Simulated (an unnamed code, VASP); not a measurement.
**Two plane-wave programs on SiC4**

```
Si C
1.0
    -2.07821    2.07821    2.83940
     2.07821   -2.07821    2.83940
     2.07821    2.07821   -2.83940
Si C
1 4
Direct
  0.00000 0.00000 0.00000
  0.67695 0.67695 0.35389
  0.32305 0.32305 0.64611
  0.67695 0.32305 0.00000
  0.32305 0.67695 0.00000
```

Alike in both runs: functional PBE; k mesh 6 × 6 × 6; occupations gaussian, width 0.1 eV; no spin polarisation.

The unnamed code relaxed the structure, and its values are those at the end. VASP's run is a single point on that final structure, the one shown.

```csv
,VASP,unnamed code
version,VASP 6.6.1,unnamed code
potentials or method,"VASP PAW PBE potentials, release 64 (Si, C_h)","scalar-relativistic, plane waves, PAW"
plane-wave cutoff (eV),1300,420
valence electrons in the cell,20,20
```

|  | VASP | unnamed code | unnamed code less VASP |
| --- | --- | --- | --- |
| gap on the k mesh at the Fermi level (eV) | none | none | - |
| pressure (GPa) | -0.1 | 0.0 | +0.14 |
| rms of the force components (eV/Å) | 0.004 | 0.001 | -0.0037 |

A gap of «none» marks a metal or a gap that the smearing closes. The functional is the same, so the differences come from potentials, cutoffs and numerics.

Cost of the runs:

|  | unnamed code | VASP |
| --- | --- | --- |
| wall time | 72 s | not given |
| run on | 1 thread | 1 core |
| processor | Intel Xeon at 2.7 GHz | Intel Xeon Platinum 8488C (Sapphire Rapids) |
| launch command | `dft run input.yaml --threads 1 --pin off --max-ram 2560MiB --backend cpu --events-out ev --progress --plain --runs-dir out` | `mpirun -np 1 vasp_std > vasp.out` |

Each run was timed once on a shared host, so it is rough. The unnamed code's time covers its whole relaxation, of 31 steps. The unnamed code was a development build. These times show the scale of the cost.
